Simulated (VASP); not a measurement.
Write the native input for VASP 6.6.1 that does the following.

| Item | Value |
| --- | --- |
| Task | single point |
| Functional | LDA |
| Potentials or basis | VASP PAW LDA potentials, release 64 (C) |
| Cutoff | 600 eV |
| k mesh | 12 × 12 × 4 |
| Occupations | fermi-dirac, width 0.1 eV |
| Spin | no spin polarisation |
| Dipole correction | no |
| Further INCAR settings | ALGO = Normal; EDIFF = 1e-06; NBANDS = 16 |

The structure of C lies in POSCAR:

```
C
1.0
    2.4700000000      0.0000000000      0.0000000000
   -1.2350000000      2.1390827500      0.0000000000
    0.0000000000      0.0000000000      6.7900000000
C
4
Direct
    0.0000000000      0.0000000000      0.0000000000
    0.0000000000      0.0000000000      0.5000000000
    0.3333333333      0.6666666667      0.0050000000
    0.6666666667      0.3333333333      0.5050000000
```

One way to write it, as run:

INCAR

```
SYSTEM = C
ALGO = Normal
EDIFF = 1E-6
ENCUT = 600
GGA_COMPAT = .False.
ISIF = 2
ISMEAR = -1
LASPH = .True.
LCHARG = .False.
LREAL = .False.
LWAVE = .False.
NBANDS = 16
NELM = 120
PREC = Accurate
SIGMA = 0.1
```

KPOINTS

```
k-points
0
Gamma
  12 12 4
  0 0 0
```

Potentials or basis: VASP PAW LDA potentials, release 64 (C).

Command:

```sh
$ cat potpaw_LDA.64/C/POTCAR > POTCAR
$ mpirun -np 1 vasp_std > vasp.out
```

Results of the run:

```yaml
Pressure: -8.2 GPa
Largest_force: 0.594 eV/Å
Band_gap_on_the_k_mesh: zero (bands 8 and 9 overlap by 0.02 eV)
```

Caveat: the stress differs along the axes, from -12 to -1 GPa.

It took 32 s on 1 thread of Intel Xeon 8481C (shared host), peak memory 0.15 GiB.
